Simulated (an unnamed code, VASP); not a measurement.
Two plane-wave programs on Sn

The input INCAR:

```
PREC = Accurate
ENCUT = 520
EDIFF = 1E-6
ISMEAR = 0
SIGMA = 0.15
LREAL = F
LASPH = T
NELM = 60
ALGO = Fast
ISIF = 2
LWAVE = F
LCHARG = F
GGA = PS
IVDW = 12
NBANDS = 13
```

Contents of KPOINTS:

```
regular mesh
0
Gamma
  20 20 20
```

Contents of POSCAR:

```
Sn
1.0
   -1.7265390000      1.7755470000      2.5254093600
    1.7265390000     -1.7755470000      2.5254093600
    1.7265390000      1.7755470000     -2.5254093600
Sn
1
Direct
    0.0000000000      0.0000000000      0.0000000000
```

Input for the unnamed code:

```yaml
crystal:
  lattice:
    - [-1.726539, 1.775547, 2.52540936]
    - [1.726539, -1.775547, 2.52540936]
    - [1.726539, 1.775547, -2.52540936]
  atoms:
    - { symbol: Sn, position: [0.0, 0.0, 0.0] }
basis:
  ecutwfc: 420
kpoints:
  mp_grid: { grid: [20, 20, 20] }
hamiltonian:
  xc: pbesol
  dispersion: d3bj
scf:
  occupations: { method: gaussian, width: 0.15 }
output:
  forces: true
  stress: true
  eigenvalues: true
```

Change from the starting cell: strain +0.000 along x and y, +0.080 along z, atoms carried along.

Alike in both runs: task single point; functional PBEsol; dispersion D3(BJ); k mesh 20 × 20 × 20; occupations gaussian, width 0.15 eV; no spin polarisation.

|  | VASP | unnamed code |
| --- | --- | --- |
| version | VASP 6.6.1 | unnamed code |
| potentials or method | VASP PAW PBE potentials, release 64 (Sn_d) | scalar-relativistic, plane waves, PAW |
| plane-wave cutoff (eV) | 520 | 420 |
| valence electrons in the cell | 14 | 14 |

```tsv
	VASP	unnamed code	unnamed code less VASP
gap on the k mesh at the Fermi level (eV)	none	none	-
pressure (GPa)	-7.0	-7.1	-0.05
traceless stress, the component that is largest in VASP (GPa)	0.30	0.30	-0.005
```

VASP's potentials were made for PBE, not for PBEsol. A gap of «none» marks a metal or a gap that the smearing closes. The unnamed code's warnings: dispersion switch in reach.

Time and hardware:

- unnamed code: 38 s of wall time on 1 thread of an Intel Xeon at 2.5 GHz (Skylake/Cascade Lake), started by `dft run input.yaml --threads 1 --pin off --max-ram 2560MiB --backend cpu --events-out ev --progress --plain --runs-dir out`.

Each run was timed once on a host shared with other jobs, which can slow it. A run may also have computed things that aren't shown. The unnamed code was a development build.
